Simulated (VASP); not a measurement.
**Pt: single point with PBE**

Crystal: Pt.

```xyz
1
Lattice="-1.5819 1.5819 1.5819 1.5819 -1.5819 1.5819 1.5819 1.5819 -1.5819" Properties=species:S:1:pos:R:3 pbc="T T T"
Pt    0.0000    0.0000    0.0000
```

This isn't the form of Pt at room conditions, which is fcc.

- Program: VASP 6.6.1
- Task: single point
- Functional: PBE
- Potentials or basis: VASP PAW PBE potentials, release 64 (Pt)
- Cutoff: 500 eV
- k mesh: 12 × 12 × 12
- Occupations: gaussian, width 0.01 eV
- Spin: non-collinear spin, zero start, spin-orbit coupling
- Starting moments: [[0.0, 0.0, 0.0]] μB
- Dipole correction: no
- Further INCAR settings: ALGO = Normal; EDIFF = 1e-06; NBANDS = 21

| Item | Value |
| --- | --- |
| Pressure | -0.2 GPa |
| Net moment | 0.00 μB per cell |
| Valence electrons inside the program's atomic spheres | Pt 9.20 |

Moments on the atoms (μB; x, y, z):
```
Pt  0.00 0.00 0.00
```

Wall time 39 s on 1 thread of Intel Xeon 8481C, with other jobs on the host, peak memory 0.18 GiB.
